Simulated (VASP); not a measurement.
# ZnGe3 (P1) in VASP: further runs

Runs on ZnGe3. Level: PBE. Tasks: single point.

Program: VASP 6.6.1. These are calculated values, not measurements. Logs are shortened: lines on timing, memory, paths and dates and some standing lists are left out, and cuts for length are marked.

### Step 1. The cell of the first run

The typed cell holds 4 atoms: a = 4.289 Å, b = 4.286 Å, c = 4.310 Å, α = 90.12°, β = 90.83°, γ = 89.36°.

### Step 2. Single point, PBE

Input file INCAR:

```
SYSTEM = ZnGe3
  ALGO = Normal
  EDIFF = 1E-6
  ENCUT = 520
  GGA = PE
  ISIF = 2
  ISMEAR = 0
  LASPH = .TRUE.
  LCHARG = .TRUE.
  LELF = .TRUE.
  LREAL = .FALSE.
  LVHAR = .TRUE.
  LWAVE = .FALSE.
  NBANDS = 35
  NELM = 100
  PREC = Accurate
  SIGMA = 0.1
```

Input file KPOINTS:

```
k-points
0
G
  4 4 4
  0 0 0
```

Input file POSCAR:

```
ZnGe3
1.0
    4.2891900000      0.0237800000     -0.0311000000
    0.0237800000      4.2856000000     -0.0045300000
   -0.0311000000     -0.0045300000      4.3099900000
Zn Ge
1 3
Direct
    0.0044300000      0.0009700000      0.0081800000
    0.9925235400      0.4965767349      0.5057811797
    0.4958000000      0.9970100000      0.5061200000
    0.5068700000      0.5053100000      0.0008500000
```

Potentials or basis: VASP PAW PBE potentials, release 64 (Zn, Ge_d).

Command:

```bash
> cat potpaw_PBE.64/Zn/POTCAR potpaw_PBE.64/Ge_d/POTCAR > POTCAR
> mpirun -np 1 vasp_std > vasp.out
```

OUTCAR:

```text
SYSTEM = ZnGe3
   EDIFF = 1E-6
   ENCUT = 520
   GGA = PE
   ISIF = 2
   ISMEAR = 0
   LASPH = .TRUE.
   LREAL = .FALSE.
   NELM = 100
   PREC = Accurate

 ion  position               nearest neighbor table
   1  0.004  0.001  0.008-
   2  0.993  0.497  0.506-
   3  0.496  0.997  0.506-
   4  0.507  0.505  0.001-

  LATTYP: Found a triclinic cell.
 ALAT       =     4.2893686662
 B/A-ratio  =     1.0048342589
 C/A-ratio  =     0.9991373329
 COS(alpha) =     0.0021480224
 COS(beta)  =     0.0111000098
 COS(gamma) =     0.0144714199

  Lattice vectors:

 A1 = (   4.2891900000,   0.0237800000,  -0.0311000000)
 A2 = (   0.0311000000,   0.0045300000,  -4.3099900000)
 A3 = (   0.0237800000,   4.2856000000,  -0.0045300000)

Analysis of symmetry for initial positions (statically):
=====================================================================
 Subroutine PRICEL returns:
 Original cell was already a primitive cell.

 Routine SETGRP: Setting up the symmetry group for a
 triclinic supercell.

 Subroutine GETGRP returns: Found  1 space group operations
 (whereof  1 operations were pure point group operations)
 out of a pool of  2 trial point group operations.

The static configuration has the point symmetry C_1 .

Analysis of symmetry for dynamics (positions and initial velocities):
=====================================================================
 Subroutine PRICEL returns:
 Original cell was already a primitive cell.

 Routine SETGRP: Setting up the symmetry group for a
 triclinic supercell.

 Subroutine GETGRP returns: Found  1 space group operations
 (whereof  1 operations were pure point group operations)
 out of a pool of  2 trial point group operations.

The dynamic configuration has the point symmetry C_1 .

 Subroutine INISYM returns: Found  1 space group operations
 (whereof  1 operations are pure point group operations),
 and found     1 'primitive' translations

----------------------------------------------------------------------------------------

                                     Primitive cell

  volume of cell :      79.2185

  direct lattice vectors                    reciprocal lattice vectors
[... 86 lines left out ...]
   LNONCOLLINEAR =      F non collinear calculations
   LSORBIT =      F    spin-orbit coupling
   LASPH  =      T    aspherical Exc in radial PAW
   ENCUT  =  520.0 eV  38.22 Ry    6.18 a.u.   7.98  7.97  8.01*2*pi/ulx,y,z
   NELM   =    100;   NELMIN=  2; NELMDL= -5     # of ELM steps
   EDIFF  = 0.1E-05   stopping-criterion for ELM
   LREAL  =      F    real-space projection
   EDIFFG = 0.1E-04   stopping-criterion for IOM
   NSW    =      0    number of steps for IOM
   IBRION =     -1    ionic relax: 0-MD 1-quasi-New 2-CG
   NFREE  =      0    steps in history (QN), initial steepest desc. (CG)
   ISIF   =      2    stress and relaxation
   ISYM   =      2    0-nonsym 1-usesym 2-fastsym
   POTIM  = 0.5000    time-step for ionic-motion
   TEBEG  =    0.0;   TEEND  =   0.0 temperature during run
   PSTRESS=    0.0 pullay stress
   NELECT =      54.0000    total number of electrons
   NUPDOWN=      -1.0000    fix difference up-down
   EMIN   =  10.00;   EMAX   =-10.00  energy-range for DOS
   EFERMI =   0.00;   METHOD = LEGACY
   ISMEAR =     0;   SIGMA  =   0.10  broadening in eV -4-tet -1-fermi 0-gaus
   EFERMI_NEDOS =   21; number of points for ismear=-14 and -15
   IALGO  =     38    algorithm
   IMIX   =      4    mixing-type and parameters
     AMIX     =   0.40;   BMIX     =  1.00
     AMIX_MAG =   1.60;   BMIX_MAG =  1.00
  volume/ion in A,a.u.               =      19.80       133.65
  Fermi-wavevector in a.u.,A,eV,Ry     =   1.440778  2.722676 28.243552  2.075843
  Thomas-Fermi vector in A             =   2.559484
   LORBIT       =      0    0 simple, 1 ext, 2 COOP (PROOUT), +10 PAW based schemes
   GGA     = PE    functional components
   LHFCALC =     F    Hartree Fock is set to
   AEXX    =    0.0000 exact exchange contribution
   IVDW    =     0    specifies the selected vdW correction
   LEPSILON=     F    determine dielectric tensor
   LRPA    =     F    only Hartree local field effects (RPA)
 non-spin polarized calculation
 Gauss-broadening in eV      SIGMA  =   0.10
  energy-cutoff  :      520.00
  volume of cell :       79.22
 maximum number of plane-waves:      2174
   NGX = 15   NGY = 15   NGZ = 17

 number of electron      54.0000031 magnetization

 Free energy of the ion-electron system (eV)
  ---------------------------------------------------
  ext. energy  EPLUGINS =         0.00000000
  ---------------------------------------------------
  free energy    TOTEN  =       -13.57798664 eV

  energy without entropy =      -13.56392632  energy(sigma->0) =      -13.57095648

 E-fermi :   4.9701     XC(G=0): -10.8636

 val. band max:        4.9596565900   @ k =  -0.2500  -0.0000   0.2500
 cond. band min:       4.9825648753   @ k =   0.2500   0.2500   0.0000
 fundamental gap:      0.0229082853
 Fermi energy:         4.9701060114

 k-point     1 :       0.0000    0.0000    0.0000
  band No.  band energies     occupation
      1     -19.7044      2.00000
      2     -19.7018      2.00000
      3     -19.6967      2.00000
      4     -19.6893      2.00000
      5     -19.6671      2.00000
      6     -19.6559      2.00000
[... 901 lines left out ...]
     34      10.3198      0.00000
     35      13.5397      0.00000

 [... further k-points ...]

------------------------ aborting loop because EDIFF is reached ----------------------------------------

  FORCE on cell =-STRESS in cart. coord.  units (eV):
  Direction    XX          YY          ZZ          XY          YZ          ZX
  --------------------------------------------------------------------------------------
  -------------------------------------------------------------------------------------
  Total       -2.0109722     -1.9047030     -2.1033436     -0.2285208      0.0350475      0.2867214
  in kB      -40.6714827    -38.5222110    -42.5396733     -4.6217840      0.7088282      5.7988798
  external PRESSURE =     -40.5777890 kB  Pullay stress =       0.0000000 kB

 VOLUME and BASIS-vectors are now :
 -----------------------------------------------------------------------------
  energy-cutoff  :      520.00
  volume of cell :       79.22
      direct lattice vectors                 reciprocal lattice vectors
     4.289190000  0.023780000 -0.031100000     0.233163606 -0.001292005  0.001681103
     0.023780000  4.285600000 -0.004530000    -0.001292005  0.233346974  0.000235936
    -0.031100000 -0.004530000  4.309990000     0.001681103  0.000235936  0.232031478

 POSITION                                       TOTAL-FORCE (eV/Angst)
 -----------------------------------------------------------------------------------
      0.01877      0.00423      0.03511         0.015957      0.011137      0.009156
      4.25320      2.14944      2.14679         0.003248     -0.022285     -0.009522
      2.13455      4.28228      2.16144        -0.026324      0.009184     -0.006550
      2.18605      2.17761     -0.01439         0.007119      0.001964      0.006916
 -----------------------------------------------------------------------------------
    total drift:                               -0.001730     -0.001191      0.001928

  FREE ENERGIE OF THE ION-ELECTRON SYSTEM (eV)
  ---------------------------------------------------
  free  energy   TOTEN  =       -13.5779866376 eV

  energy  without entropy=      -13.5639263161  energy(sigma->0) =      -13.57095648
```

OSZICAR:

```text
N       E                     dE             d eps       ncg     rms          rms(c)
DAV:   1     0.434819635538E+03    0.43482E+03   -0.26698E+04  2853   0.411E+03
DAV:   2     0.628350508046E+02   -0.37198E+03   -0.36303E+03  2520   0.755E+02
DAV:   3    -0.989999222530E+01   -0.72735E+02   -0.71842E+02  2712   0.201E+02
DAV:   4    -0.137231674792E+02   -0.38232E+01   -0.38001E+01  2924   0.512E+01
DAV:   5    -0.137956403474E+02   -0.72473E-01   -0.72405E-01  2815   0.813E+00    0.272E+00
DAV:   6    -0.136016395950E+02    0.19400E+00   -0.79732E-01  3030   0.122E+01    0.233E+00
DAV:   7    -0.135845110748E+02    0.17129E-01   -0.11198E-01  2701   0.326E+00    0.100E+00
DAV:   8    -0.135781466851E+02    0.63644E-02   -0.13876E-02  2758   0.137E+00    0.172E-01
DAV:   9    -0.135779716766E+02    0.17501E-03   -0.19861E-03  3172   0.102E+00    0.581E-02
DAV:  10    -0.135779770030E+02   -0.53264E-05   -0.50315E-04  3476   0.473E-01    0.255E-02
DAV:  11    -0.135779848161E+02   -0.78131E-05   -0.59209E-05  3083   0.107E-01    0.103E-02
DAV:  12    -0.135779866470E+02   -0.18309E-05   -0.88915E-06  3088   0.739E-02    0.173E-03
DAV:  13    -0.135779866376E+02    0.93696E-08   -0.20944E-06  1816   0.369E-02
   1 F= -.13577987E+02 E0= -.13570956E+02  d E =-.140603E-01
```

Run time: 2.7 min. Hardware: 1 thread of AMD EPYC 7R13, shared host; peak memory 0.2 GiB.

Results:

```
Free energy            : -13.5780 eV
Pressure               : -4.1 GPa
Largest force          : 0.029 eV/Å
Band gap on the k mesh : zero (band 27 reaches 6.13 eV, above the bottom of band 28 at 2.12 eV)
```

Forces in eV/Å, atoms in the order of the input:
```
Zn   0.016  0.011  0.009
Ge   0.003 -0.022 -0.010
Ge  -0.026  0.009 -0.007
Ge   0.007  0.002  0.007
```

Stress tensor (GPa, compression positive):
```
-4.07 -0.46  0.58
-0.46 -3.85  0.07
 0.58  0.07 -4.25
```

Levels at points of the mesh, in eV from the Fermi level:
| k point | band 25 | band 26 | band 27 | band 28 | band 29 | band 30 |
| --- | --- | --- | --- | --- | --- | --- |
| (0.00, 0.00, 0.00) | -3.27 | -3.23 | -1.27 | 2.70 | 2.81 | 2.96 |
| (0.50, 0.00, 0.00) | -1.50 | -1.44 | -0.64 | -0.58 | 0.55 | 0.71 |
| (0.00, 0.50, 0.00) | -1.56 | -1.41 | -0.66 | -0.57 | 0.54 | 0.70 |
| (0.50, 0.50, 0.00) | -0.62 | 0.13 | 0.35 | 0.39 | 0.72 | 0.77 |
| (0.00, 0.00, 0.50) | -1.53 | -1.42 | -0.66 | -0.57 | 0.61 | 0.76 |
| (0.50, 0.00, 0.50) | -0.52 | 0.24 | 0.41 | 0.45 | 0.69 | 0.81 |
| (0.00, 0.50, 0.50) | -0.54 | 0.21 | 0.41 | 0.46 | 0.72 | 0.77 |
| (0.50, 0.50, 0.50) | -4.29 | -4.24 | -4.21 | -2.85 | 6.59 | 6.70 |

Caveat: the k points lie up to 0.37 Å⁻¹ apart.

### Step 3. Single point, PBE

Input file INCAR:

```
SYSTEM = ZnGe3
ALGO = Normal
EDIFF = 1E-6
ENCUT = 520
GGA = PE
ISIF = 2
ISMEAR = 0
LASPH = .True.
LCHARG = .False.
LREAL = .False.
LWAVE = .False.
NBANDS = 35
NELM = 80
PREC = Accurate
SIGMA = 0.1
```

Input file KPOINTS:

```
k-points
0
Gamma
  4 4 4
  0 0 0
```

POSCAR: that of step 2 with these lines changed.

```diff
@@ -9,3 +9,3 @@
     0.0044300000      0.0009700000      0.0081800000
-    0.9925235400      0.4965767349      0.5057811797
+    0.9925364600      0.4942432651      0.5057788203
     0.4958000000      0.9970100000      0.5061200000
```

Potentials or basis: VASP PAW PBE potentials, release 64 (Zn, Ge_d).

Command:

```bash
> cat potpaw_PBE.64/Zn/POTCAR potpaw_PBE.64/Ge_d/POTCAR > POTCAR
> mpirun -np 1 vasp_std > vasp.out
```

Run time: 2.4 min. Hardware: 1 thread of AMD EPYC 7R13, shared host; peak memory 0.19 GiB.

Results (log left out):

| Quantity | Value |
| --- | --- |
| Free energy | -13.5782 eV |
| Pressure | -4.0 GPa |
| Largest force | 0.027 eV/Å |
| Band gap on the k mesh | zero (band 27 reaches 6.13 eV, above the bottom of band 28 at 2.11 eV) |

Forces on the atoms (eV/Å):
```
Zn   0.016  0.003  0.009
Ge   0.004 -0.019 -0.010
Ge  -0.026  0.004 -0.007
Ge   0.007  0.012  0.007
```

Stress tensor (GPa, compression positive):
```
-4.04 -0.46  0.58
-0.46 -3.84  0.07
 0.58  0.07 -4.23
```

Levels at points of the mesh, in eV from the Fermi level:
```csv
k point,band 24,band 25,band 26,band 27,band 28,band 29,band 30,band 31
"(0.00, 0.00, 0.00)",-3.33,-3.27,-3.23,-1.27,2.70,2.81,2.96,4.27
"(0.50, 0.00, 0.00)",-1.77,-1.50,-1.44,-0.64,-0.58,0.55,0.72,4.85
"(0.00, 0.50, 0.00)",-1.74,-1.56,-1.41,-0.67,-0.57,0.54,0.70,4.70
"(0.50, 0.50, 0.00)",-5.56,-0.62,0.13,0.35,0.39,0.71,0.77,2.35
"(0.00, 0.00, 0.50)",-1.73,-1.53,-1.42,-0.67,-0.57,0.61,0.76,4.78
"(0.50, 0.00, 0.50)",-5.57,-0.52,0.24,0.41,0.45,0.69,0.81,2.43
"(0.00, 0.50, 0.50)",-5.57,-0.54,0.21,0.41,0.46,0.72,0.77,2.43
"(0.50, 0.50, 0.50)",-5.08,-4.29,-4.24,-4.21,-2.86,6.59,6.70,6.81
```

Caveat: the k points lie up to 0.37 Å⁻¹ apart.

### Step 4. Single point, PBE

Input file INCAR:

```
ALGO = Normal
EDIFF = 1E-6
ENCUT = 520
GGA = PE
ISIF = 2
ISMEAR = 0
LASPH = T
LCHARG = F
LREAL = F
LWAVE = F
NBANDS = 35
NELM = 60
PREC = Accurate
SIGMA = 0.1
```

Input file KPOINTS:

```
k-points
0
Gamma
  4 4 4
```

POSCAR: that of step 3 with these lines changed.

```diff
@@ -9,3 +9,3 @@
     0.0044300000      0.0009700000      0.0081800000
-    0.9925364600      0.4942432651      0.5057788203
+    0.9925041599      0.5000769395      0.5057847187
     0.4958000000      0.9970100000      0.5061200000
```

Command:

```bash
> cat potpaw_PBE.64/Zn/POTCAR potpaw_PBE.64/Ge_d/POTCAR > POTCAR
> mpirun -np 1 vasp_std > vasp.out
```

Wall time 2.5 min (1 thread of AMD EPYC 7R13, shared host); peak memory 0.19 GiB.

The run converged. Its results:

```
Free energy            : -13.5776 eV
Pressure               : -4.1 GPa
Largest force          : 0.031 eV/Å
Band gap on the k mesh : zero (band 27 reaches 6.13 eV, above the bottom of band 28 at 2.12 eV)
```

Forces on the atoms (eV/Å):
```
Zn   0.016  0.023  0.009
Ge   0.002 -0.026 -0.010
Ge  -0.026  0.017 -0.007
Ge   0.007 -0.014  0.007
```

Stress tensor (GPa, compression positive):
```
-4.08 -0.46  0.58
-0.46 -3.86  0.07
 0.58  0.07 -4.25
```

Levels at points of the mesh, in eV from the Fermi level:
```
           k point  band 23  band 24  band 25  band 26  band 27  band 28  band 29  band 30  band 31  band 32
(0.00, 0.00, 0.00)    -5.07    -3.33    -3.27    -3.23    -1.27     2.70     2.81     2.96     4.27     4.41
(0.50, 0.00, 0.00)    -4.98    -1.77    -1.50    -1.44    -0.64    -0.58     0.55     0.71     4.86     4.93
(0.00, 0.50, 0.00)    -4.98    -1.74    -1.56    -1.41    -0.66    -0.56     0.54     0.70     4.70     5.09
(0.50, 0.50, 0.00)    -6.58    -5.56    -0.62     0.13     0.35     0.39     0.72     0.77     2.35     3.07
(0.00, 0.00, 0.50)    -4.95    -1.73    -1.53    -1.42    -0.66    -0.58     0.61     0.75     4.79     5.10
(0.50, 0.00, 0.50)    -6.59    -5.57    -0.53     0.25     0.41     0.45     0.69     0.82     2.43     3.12
(0.00, 0.50, 0.50)    -6.59    -5.57    -0.54     0.20     0.41     0.46     0.73     0.77     2.43     3.11
(0.50, 0.50, 0.50)    -6.31    -5.08    -4.29    -4.24    -4.21    -2.85     6.59     6.69     6.81     6.87
```

Caveat: the k points lie up to 0.37 Å⁻¹ apart.
